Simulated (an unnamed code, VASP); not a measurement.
This is a calculation of TePt for VASP 6.6.1.

The input INCAR:

```
SYSTEM = TePt
ALGO = Normal
EDIFF = 1E-6
ENCUT = 520
GGA = PS
ISIF = 2
ISMEAR = -1
LASPH = .TRUE.
LCHARG = .FALSE.
LREAL = .FALSE.
LWAVE = .FALSE.
NBANDS = 24
NELM = 100
PREC = Accurate
SIGMA = 0.05
```

Contents of KPOINTS:

```
k-points
0
G
  8 8 8
  0 0 0
```

The input POSCAR:

```
TePt
1.0
    1.9411146507      1.1207030661      6.5250558655
   -1.9411146507      1.1207030661      6.5250558655
    0.0000000000     -2.2414061323      6.5250558655
Pt Te
2 2
Direct
    0.1296666667      0.1296666667      0.1296666667
    0.8703333333      0.8703333333      0.8703333333
    0.4020000000      0.4020000000      0.4020000000
    0.5980000000      0.5980000000      0.5980000000
```

Potentials or basis: VASP PAW PBE potentials, release 64 (Pt, Te).

Command:

```bash
$ cat potpaw_PBE.64/Pt/POTCAR potpaw_PBE.64/Te/POTCAR > POTCAR
$ mpirun -np 1 vasp_std > vasp.out
```

Question: Set up the same calculation for the unnamed code. Potentials there: all-electron LAPW, scalar-relativistic.

Answer: As run (the cutoff follows the program's own potentials):

The input input.yaml:

```yaml
crystal:
  lattice:
    - [1.9411146507, 1.1207030661, 6.5250558655]
    - [-1.9411146507, 1.1207030661, 6.5250558655]
    - [0.0, -2.2414061323, 6.5250558655]
  atoms:
    - { symbol: Pt, position: [0.1296666667, 0.1296666667, 0.1296666667] }
    - { symbol: Pt, position: [0.8703333333, 0.8703333333, 0.8703333333] }
    - { symbol: Te, position: [0.402, 0.402, 0.402] }
    - { symbol: Te, position: [0.598, 0.598, 0.598] }
kpoints:
  mp_grid: { grid: [8, 8, 8] }
scf:
  occupations: { method: fermi_dirac, width: 0.05 }
hamiltonian:
  xc: pbesol
  pseudopotentials: { kind: all_electron, lapw: { basis_error: 0.001 } }
output:
  forces: true
  stress: true
  eigenvalues: true
```

Potentials or basis: all-electron LAPW, scalar-relativistic.

Launch:

```sh
$ dft run input.yaml --threads 2 --pin off --max-ram 8192MiB --backend cpu --events-out ev --progress --plain --runs-dir out
```

Both were run:

|  | VASP | unnamed code | unnamed code less VASP |
| --- | --- | --- | --- |
| gap on the k mesh at the Fermi level (eV) | none | none | - |
| pressure (GPa) | 9.0 | 9.1 | +0.16 |
| traceless stress, the component that is largest in VASP (GPa) | -2.04 | -2.07 | -0.034 |
| rms of the force components (eV/Å) | 0.391 | 0.393 | +0.0025 |

VASP's potentials were made for PBE, not for PBEsol. Atom by atom the forces differ by 0.003 eV/Å (rms over components). A gap of «none» marks a metal or a gap that the smearing closes. The unnamed code ran all-electron here, and VASP with PAW potentials.

Spin-orbit coupling is off throughout.

Run times:

|  | VASP | unnamed code |
| --- | --- | --- |
| wall time | not given | 69 s |
| run on | 1 core | 2 threads |
| processor | Intel Xeon Platinum 8488C (Sapphire Rapids) | Arm Neoverse V2 |
| launch command | `mpirun -np 1 vasp_std > vasp.out` | `dft run input.yaml --threads 2 --pin off --max-ram 8192MiB --backend cpu --events-out ev --progress --plain --runs-dir out` |

Each run was timed once on a host shared with other jobs, which can slow it. A time includes anything else that the run computed. The unnamed code was a development build.
